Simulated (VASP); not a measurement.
Ta2Si: single point with PBE

Crystal: Ta2Si.

```
Ta Si
1.0
     4.64830    0.00000    0.00000
    -2.32415    4.02555    0.00000
     0.00000    0.00000    2.73113
Ta Si
2 1
Direct
  0.33333 0.66667 0.50000
  0.66667 0.33333 0.50000
  0.00000 0.00000 0.00000
```

```json
{
 "Program": "VASP 6.6.1",
 "Task": "single point",
 "Functional": "PBE",
 "Potentials or basis": "VASP PAW PBE potentials, release 64 (Ta_pv, Si)",
 "Cutoff": "520 eV",
 "k mesh": "12 × 12 × 16",
 "Occupations": "gaussian, width 0.1 eV",
 "Spin": "no spin polarisation",
 "Dipole correction": "no",
 "Further INCAR settings": "ALGO = Normal; EDIFF = 1e-07; NBANDS = 20"
}
```

```
Pressure               : 0.2 GPa
Band gap on the k mesh : zero (band 13 reaches 8.08 eV, above the bottom of band 14 at 5.87 eV)
```

Levels at points of the mesh, in eV from the Fermi level:
```tsv
k point	band 9	band 10	band 11	band 12	band 13	band 14	band 15	band 16	band 17	band 18
(0.00, 0.00, 0.00)	-4.60	-4.14	-2.45	-0.76	-0.76	-0.43	2.46	2.46	4.01	4.01
(0.50, 0.00, 0.00)	-4.46	-3.98	-2.54	-2.01	-1.27	1.68	2.03	2.19	2.80	4.21
(0.00, 0.00, 0.50)	-3.72	-3.72	-2.30	-2.30	-0.79	-0.79	0.97	0.97	1.79	4.50
(0.50, 0.00, 0.50)	-5.04	-3.35	-2.45	-1.23	-1.18	0.10	0.85	2.63	3.72	3.96
```

It took 51 s on 1 thread of Intel(R) Xeon(R) 6975P-C (Granite Rapids) (shared host), peak memory 0.28 GiB.

Caveat: spin-orbit coupling is left out, which moves the levels of the heavy elements.
